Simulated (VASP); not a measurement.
# CoO (P3m1) in VASP: single point with LDA

Aim: the single point of CoO with LDA.

All numbers are computed with VASP 6.6.1; they aren't measurements. Logs are shortened: lines on timing, memory, paths and dates and some standing lists are left out, and cuts for length are marked.

## (1) The cell of the first run

The typed cell holds 4 atoms: a = 3.198 Å, b = 3.198 Å, c = 5.229 Å, α = 90.00°, β = 90.00°, γ = 120.00°.

## (2) Single point, LDA, collinear spin, antiferromagnetic start

INCAR

```
SYSTEM = CoO
PREC = Accurate
ENCUT = 520
EDIFF = 1E-6
ISMEAR = 0
SIGMA = 0.02
LREAL = .FALSE.
LASPH = .TRUE.
NELM = 150
ALGO = Normal
ISIF = 2
LWAVE = .FALSE.
LCHARG = .FALSE.
ISPIN = 2
MAGMOM = -2.57 2.57 0.14 -0.14
LORBIT = 11
LMAXMIX = 4
NBANDS = 27
```

KPOINTS

```
Automatic mesh
0
G
  12 12 6
  0 0 0
```

POSCAR

```
CoO
1.0
    3.1976457435      0.0000000000      0.0000000000
   -1.5988228718      2.7692424462      0.0000000000
    0.0000000000      0.0000000000      5.2287097100
Co O
2 2
Direct
    0.0000000000      0.0000000000      0.0034741400
    0.3333333333      0.6666666667      0.5033624100
    0.0000000000      0.0000000000      0.3716088500
    0.3333333333      0.6666666667      0.8715556000
```

Potentials or basis: VASP PAW LDA potentials, release 64 (Co, O).

The run is started by

```console
$ cat potpaw_LDA.64/Co/POTCAR potpaw_LDA.64/O/POTCAR > POTCAR
$ mpirun -np 1 vasp_std > vasp.out
```

OUTCAR:

```text
SYSTEM = CoO
   PREC = Accurate
   ENCUT = 520
   EDIFF = 1E-6
   ISMEAR = 0
   LREAL = .FALSE.
   LASPH = .TRUE.
   NELM = 150
   ISIF = 2
   ISPIN = 2
   LORBIT = 11

 ion  position               nearest neighbor table
   1  0.000  0.000  0.003-   3 1.92   4 1.97   4 1.97   4 1.97
   2  0.333  0.667  0.503-   4 1.93   3 1.97   3 1.97   3 1.97
   3  0.000  0.000  0.372-   1 1.92   2 1.97   2 1.97   2 1.97
   4  0.333  0.667  0.872-   2 1.93   1 1.97   1 1.97   1 1.97

  LATTYP: Found a hexagonal cell.
 ALAT       =     3.1976457435
 C/A-ratio  =     1.6351747909

  Lattice vectors:

 A1 = (   3.1976457435,   0.0000000000,   0.0000000000)
 A2 = (  -1.5988228718,   2.7692424462,   0.0000000000)
 A3 = (   0.0000000000,   0.0000000000,   5.2287097100)

Analysis of symmetry for initial positions (statically):
=====================================================================
 Subroutine PRICEL returns:
 Original cell was already a primitive cell.

 Routine SETGRP: Setting up the symmetry group for a
 hexagonal supercell.

 Subroutine GETGRP returns: Found  6 space group operations
 (whereof  6 operations were pure point group operations)
 out of a pool of 24 trial point group operations.

The static configuration has the point symmetry C_3v.

Analysis of symmetry for dynamics (positions and initial velocities):
=====================================================================
 Subroutine PRICEL returns:
 Original cell was already a primitive cell.

 Routine SETGRP: Setting up the symmetry group for a
 hexagonal supercell.

 Subroutine GETGRP returns: Found  6 space group operations
 (whereof  6 operations were pure point group operations)
 out of a pool of 24 trial point group operations.

The dynamic configuration has the point symmetry C_3v.

Analysis of structural, dynamic, and magnetic symmetry:
=====================================================================
 Subroutine PRICEL returns:
 Original cell was already a primitive cell.

 Routine SETGRP: Setting up the symmetry group for a
 hexagonal supercell.

 Subroutine GETGRP returns: Found  6 space group operations
 (whereof  6 operations were pure point group operations)
 out of a pool of 24 trial point group operations.

The overall configuration has the point symmetry C_3v.

 Subroutine INISYM returns: Found  6 space group operations
 (whereof  6 operations are pure point group operations),
 and found     1 'primitive' translations

----------------------------------------------------------------------------------------

                                     Primitive cell

  volume of cell :      46.3005

  direct lattice vectors                    reciprocal lattice vectors
     3.197645743  0.000000000  0.000000000     0.312730077  0.180554794  0.000000000
    -1.598822872  2.769242446  0.000000000     0.000000000  0.361109588  0.000000000
     0.000000000  0.000000000  5.228709710     0.000000000  0.000000000  0.191251773

  length of vectors
     3.197645743  3.197645744  5.228709710     0.361109588  0.361109588  0.191251773

  position of ions in fractional coordinates (direct lattice)
     0.000000000  0.000000000  0.003474140
     0.333333333  0.666666667  0.503362410
     0.000000000  0.000000000  0.371608850
     0.333333333  0.666666667  0.871555600

  ion indices of the primitive-cell ions
   primitive index   ion index
                 1           1
                 2           2
                 3           3
                 4           4

----------------------------------------------------------------------------------------

 KPOINTS: Automatic mesh

Automatic generation of k-mesh.
 Grid dimensions read from file:
 generate k-points for:   12   12    6

 Generating k-lattice:

  Cartesian coordinates                     Fractional coordinates (reciprocal lattice)
     0.026060840  0.015046233  0.000000000     0.083333333 -0.000000000  0.000000000
     0.000000000  0.030092466  0.000000000     0.000000000  0.083333333  0.000000000
     0.000000000  0.000000000  0.031875295     0.000000000  0.000000000  0.166666667

  Length of vectors
     0.030092466  0.030092466  0.031875295

  Shift w.r.t. Gamma in fractional coordinates (k-lattice)
     0.000000000  0.000000000  0.000000000

 Subroutine IBZKPT returns following result:
 ===========================================

 Found    100 irreducible k-points:

 Following reciprocal coordinates:
            Coordinates               Weight
  0.000000  0.000000  0.000000      1.000000
  0.083333  0.000000  0.000000      6.000000
  0.166667  0.000000  0.000000      6.000000
  0.250000  0.000000  0.000000      6.000000
  0.333333  0.000000  0.000000      6.000000
  0.416667  0.000000  0.000000      6.000000
[... 16 lines left out ...]
  0.166667  0.000000  0.166667      6.000000
  0.000000  0.166667  0.166667      6.000000
 [... further k-points ...]
   k-points           NKPTS =    100   k-points in BZ     NKDIM =    100   number of bands    NBANDS=     27
   number of dos      NEDOS =    301   number of ions     NIONS =      4
   total plane-waves  NPLWV =  23040
   dimension x,y,z NGX =    24 NGY =   24 NGZ =   40
   dimension x,y,z NGXF=    48 NGYF=   48 NGZF=   80
   ions per type =               2   2
   NGX,Y,Z   is equivalent  to a cutoff of  12.48, 12.48, 12.72 a.u.
   NGXF,Y,Z  is equivalent  to a cutoff of  24.96, 24.96, 25.44 a.u.
 SYSTEM =  CoO
   PREC   = accura    normal or accurate (medium, high low for compatibility)
   ISTART =      0    job   : 0-new  1-cont  2-samecut
   ICHARG =      2    charge: 1-file 2-atom 10-const
   ISPIN  =      2    spin polarized calculation?
   LNONCOLLINEAR =      F non collinear calculations
   LSORBIT =      F    spin-orbit coupling
   LASPH  =      T    aspherical Exc in radial PAW
   ENCUT  =  520.0 eV  38.22 Ry    6.18 a.u.   5.95  5.95  9.72*2*pi/ulx,y,z
   NELM   =    150;   NELMIN=  2; NELMDL= -5     # of ELM steps
   EDIFF  = 0.1E-05   stopping-criterion for ELM
   LREAL  =      F    real-space projection
   EDIFFG = 0.1E-04   stopping-criterion for IOM
   NSW    =      0    number of steps for IOM
   IBRION =     -1    ionic relax: 0-MD 1-quasi-New 2-CG
   NFREE  =      0    steps in history (QN), initial steepest desc. (CG)
   ISIF   =      2    stress and relaxation
   ISYM   =      2    0-nonsym 1-usesym 2-fastsym
   POTIM  = 0.5000    time-step for ionic-motion
   TEBEG  =    0.0;   TEEND  =   0.0 temperature during run
   PSTRESS=    0.0 pullay stress
   NELECT =      30.0000    total number of electrons
   NUPDOWN=      -1.0000    fix difference up-down
   EMIN   =  10.00;   EMAX   =-10.00  energy-range for DOS
   EFERMI =   0.00;   METHOD = LEGACY
   ISMEAR =     0;   SIGMA  =   0.02  broadening in eV -4-tet -1-fermi 0-gaus
   EFERMI_NEDOS =   21; number of points for ismear=-14 and -15
   IALGO  =     38    algorithm
   IMIX   =      4    mixing-type and parameters
     AMIX     =   0.40;   BMIX     =  1.00
     AMIX_MAG =   1.60;   BMIX_MAG =  1.00
  volume/ion in A,a.u.               =      11.58        78.11
  Fermi-wavevector in a.u.,A,eV,Ry     =   1.416620  2.677023 27.304329  2.006812
  Thomas-Fermi vector in A             =   2.537935
   LORBIT       =     11    0 simple, 1 ext, 2 COOP (PROOUT), +10 PAW based schemes
   GGA     = CA    functional components
   LHFCALC =     F    Hartree Fock is set to
   AEXX    =    0.0000 exact exchange contribution
   IVDW    =     0    specifies the selected vdW correction
   LEPSILON=     F    determine dielectric tensor
   LRPA    =     F    only Hartree local field effects (RPA)
 spin polarized calculation
 Gauss-broadening in eV      SIGMA  =   0.02
  energy-cutoff  :      520.00
  volume of cell :       46.30
 maximum number of plane-waves:      1272
   NGX = 11   NGY = 11   NGZ = 19

 number of electron      30.0000008 magnetization       0.2043272

 number of electron      30.0000009 magnetization      -0.0020325

 Free energy of the ion-electron system (eV)
  ---------------------------------------------------
  ext. energy  EPLUGINS =         0.00000000
  ---------------------------------------------------
  free energy    TOTEN  =       -29.82807872 eV

  energy without entropy =      -29.82661768  energy(sigma->0) =      -29.82734820

 E-fermi :   5.6685     XC(G=0): -11.6538

 val. band max:        5.6682994365   @ k =   0.4167   0.0833   0.0000
 cond. band min:       5.6686937058   @ k =   0.0000   0.0833   0.1667
 fundamental gap:      0.0003942693
 Fermi energy:         5.6684528157

 spin component 1

 k-point     1 :       0.0000    0.0000    0.0000
  band No.  band energies     occupation
      1     -14.0215      1.00000
      2     -13.3158      1.00000
      3      -1.3334      1.00000
      4      -0.1760      1.00000
      5      -0.1522      1.00000
      6      -0.1522      1.00000
[... 19 lines left out ...]
     26      20.5134      0.00000
     27      22.0952      0.00000
[... 667 lines left out ...]
      5      -0.1269      1.00000
      6      -0.0744      1.00000
[... 19 lines left out ...]
     26      20.4564      0.00000
     27      21.4936      0.00000

 [... further k-points ...]

 spin component 2

 k-point     1 :       0.0000    0.0000    0.0000
  band No.  band energies     occupation
      1     -14.0206      1.00000
      2     -13.3175      1.00000
      3      -1.3333      1.00000
      4      -0.1771      1.00000
      5      -0.1490      1.00000
      6      -0.1490      1.00000
[... 19 lines left out ...]
     26      20.5128      0.00000
     27      22.0951      0.00000
[... 667 lines left out ...]
      5      -0.0818      1.00000
      6      -0.0693      1.00000
[... 19 lines left out ...]
     26      20.4987      0.00000
     27      21.4911      0.00000

 [... further k-points ...]

------------------------ aborting loop because EDIFF is reached ----------------------------------------

  FORCE on cell =-STRESS in cart. coord.  units (eV):
  Direction    XX          YY          ZZ          XY          YZ          ZX
  --------------------------------------------------------------------------------------
  -------------------------------------------------------------------------------------
  Total       -5.6426955     -5.6426955     -4.8689467      0.0000000     -0.0000000      0.0000000
  in kB     -195.2591259   -195.2591259   -168.4844185      0.0000000     -0.0000000      0.0000000
  external PRESSURE =    -186.3342235 kB  Pullay stress =       0.0000000 kB

 VOLUME and BASIS-vectors are now :
 -----------------------------------------------------------------------------
  energy-cutoff  :      520.00
  volume of cell :       46.30
      direct lattice vectors                 reciprocal lattice vectors
     3.197645743  0.000000000  0.000000000     0.312730077  0.180554794  0.000000000
    -1.598822872  2.769242446  0.000000000     0.000000000  0.361109588  0.000000000
     0.000000000  0.000000000  5.228709710     0.000000000  0.000000000  0.191251773

 POSITION                                       TOTAL-FORCE (eV/Angst)
 -----------------------------------------------------------------------------------
      0.00000      0.00000      0.01817         0.000000     -0.000000      0.040209
     -0.00000      1.84616      2.63194         0.000000     -0.000000      0.043525
      0.00000      0.00000      1.94303         0.000000      0.000000     -0.042789
     -0.00000      1.84616      4.55711        -0.000000     -0.000000     -0.040945
 -----------------------------------------------------------------------------------
    total drift:                               -0.000000     -0.000001     -0.000856

  FREE ENERGIE OF THE ION-ELECTRON SYSTEM (eV)
  ---------------------------------------------------
  free  energy   TOTEN  =       -29.8280787245 eV

  energy  without entropy=      -29.8266176819  energy(sigma->0) =      -29.82734820

 total charge

# of ion       s       p       d       tot
------------------------------------------
    1        0.342   0.431   7.244   8.018
    2        0.342   0.431   7.244   8.018
    3        1.544   3.386   0.000   4.930
    4        1.544   3.386   0.000   4.930
--------------------------------------------------
tot          3.772   7.635  14.489  25.896

 magnetization (x)

# of ion       s       p       d       tot
------------------------------------------
    1       -0.006  -0.034  -2.008  -2.048
    2        0.006   0.034   2.007   2.046
    3        0.010   0.128   0.000   0.137
    4       -0.010  -0.128   0.000  -0.138
--------------------------------------------------
tot         -0.000  -0.000  -0.001  -0.002
```

Wall time 2.2 min (1 thread of AMD EPYC 9R45 (Zen 5), shared host); peak memory 0.24 GiB.

What came out:

```
Free energy                                           : -29.8281 eV
Pressure                                              : -18.6 GPa
Largest force                                         : 0.044 eV/Å
Band gap on the k mesh                                : zero (filled and empty bands overlap)
Net moment                                            : 0.00 μB per cell
Site moments                                          : Co -2.05, +2.05; O +0.14, -0.14 μB
Valence electrons inside the program's atomic spheres : Co 8.02; O 4.93
```

Forces in eV/Å, atoms in the order of the input:
```
Co   0.000  0.000  0.040
Co   0.000  0.000  0.044
O    0.000  0.000 -0.043
O    0.000  0.000 -0.041
```

Stress tensor (GPa, compression positive):
```
-19.53   0.00   0.00
  0.00 -19.53   0.00
  0.00   0.00 -16.85
```

Caveat: the cell stands under tension; semilocal functionals often make such compounds metallic where correlation or magnetic order opens a gap, which also shifts bond lengths. With open d or f shells a metallic result of LDA can be an artefact of self-interaction; +U or a hybrid may open a gap.
